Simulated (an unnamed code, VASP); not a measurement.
**Sc3Te2: VASP beside the unnamed code**

```
Sc Te
1.0
     4.99927    0.00000    0.00000
     0.00000    4.99927    0.00000
     0.00000    0.00000    4.99927
Sc Te
3 2
Direct
  0.50000 0.00000 0.00000
  0.00000 0.50000 0.00000
  0.00000 0.00000 0.50000
  0.50000 0.50000 0.50000
  0.00000 0.00000 0.00000
```

Change from the starting cell: species swapped into the Tl2F3 type (Pm-3m, No. 221).

Alike in both runs: task relaxation of cell and atoms; functional PBE; k mesh 4 × 4 × 4; occupations gaussian, width 0.1 eV; no spin polarisation.

```csv
,VASP,unnamed code
version,VASP 6.6.1,unnamed code
potentials or method,"VASP PAW PBE potentials, release 64 (Sc_sv, Te), cutoff 600 eV","scalar-relativistic, plane waves, PAW"
valence electrons in the cell,45,65
```

```tsv
	VASP	unnamed code	unnamed code less VASP
gap on the k mesh at the Fermi level, each at its own relaxed structure (eV)	none	none	-
relaxed volume (Å³/atom)	30.26	30.22	-0.039
relaxed cell length with the largest relative difference (Å)	5.328	5.326	-0.0023
```

A gap of «none» marks a metal or a gap that the smearing closes. VASP's potentials hold 45 valence electrons a cell and the unnamed code's 65, so a difference there can come from the potentials and not from the codes.

Spin-orbit coupling is off throughout. Noted on VASP's run: the volume moved by over 15 %.

How long it took:

|  | VASP | unnamed code |
| --- | --- | --- |
| wall time | not given | 5.6 s |
| run on | 1 core | 1 thread |
| processor | Intel Xeon 6975P-C (Granite Rapids) | AMD EPYC 9R45 (Zen 5) |
| launch command | `mpirun -np 1 vasp_std > vasp.out` | `dft run input.yaml --threads 1 --pin off --max-ram 2560MiB --backend cpu --events-out ev --progress --plain --runs-dir out` |

Each time is that of a single run on a shared host, so it is rough. The unnamed code's time covers its whole relaxation, of 5 steps. The unnamed code was a development build. These times show the scale of the cost.
